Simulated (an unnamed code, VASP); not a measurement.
In16CO24: VASP beside the unnamed code

```
In O C
1.0
    -5.14428    5.14428    5.14428
     5.14428   -5.14428    5.14428
     5.14428    5.14428   -5.14428
In O C
16 24 1
Direct
  0.28143 0.52271 0.75132
  0.71141 0.46359 0.24165
  0.00169 0.50163 0.99673
  0.99373 0.99952 0.49221
  0.75078 0.29544 0.53407
  0.25225 0.71873 0.44987
  0.77949 0.04279 0.71879
  0.20388 0.96586 0.24982
  0.52209 0.73395 0.27014
  0.73864 0.76304 0.03692
  0.49258 0.01402 0.06707
  0.48444 0.48767 0.48718
  0.23995 0.21075 0.95688
  0.46534 0.24403 0.71825
  0.97787 0.26414 0.22510
  0.99259 0.74773 0.78124
  0.52801 0.74888 0.51196
  0.75607 0.54115 0.52592
  0.50315 0.22570 0.96626
  0.76649 0.72502 0.26586
  0.22551 0.47598 0.47988
  0.24191 0.99258 0.02725
  0.44153 0.44851 0.21355
  0.94326 0.72296 0.99354
  0.74978 0.24224 0.28222
  0.96373 0.51161 0.23176
  0.22893 0.95962 0.50791
  0.02923 0.26253 0.99877
  0.04604 0.52058 0.76025
  0.71114 0.99073 0.98657
  0.26771 0.74041 0.21623
  0.98141 0.95391 0.71607
  0.73389 0.28587 0.76652
  0.42966 0.86487 0.76530
  0.22083 0.26504 0.73084
  0.47658 0.75510 0.02951
  0.99636 0.04251 0.26409
  0.75385 0.03794 0.47074
  0.53777 0.53097 0.76837
  0.45327 0.22093 0.44584
  0.60285 0.95517 0.82348
```

Alike in both runs: functional PBE; k mesh 1 × 1 × 1; occupations fermi-dirac, width 0.01 eV; no spin polarisation.

The unnamed code relaxed the structure, and its values are those at the end. VASP's run is a single point on that final structure, the one shown.

|  | VASP | unnamed code |
| --- | --- | --- |
| version | VASP 6.6.1 | unnamed code |
| potentials or method | VASP PAW PBE potentials, release 64 (In_d, O, C), cutoff 520 eV | plane-wave PAW DFT |
| valence electrons in the cell | 356 | 356 |

The unnamed code gave:

| Property | Result |
| --- | --- |
| rms of the force components (eV/Å) | 0.001 |

Question: What did VASP give for the same quantities?

Answer: rms of the force components (eV/Å): 0.048.

How long it took:

- unnamed code: 41 s of wall time on 8 threads of an Arm Neoverse V1, started by `dft run input.yaml --threads 8 --pin off --max-ram 18841MiB --backend cpu --events-out ev --progress --plain --runs-dir out`.

Each run was timed once on a host shared with other jobs, which can slow it. The unnamed code's time covers its whole relaxation, of 23 steps. The unnamed code was a development build.
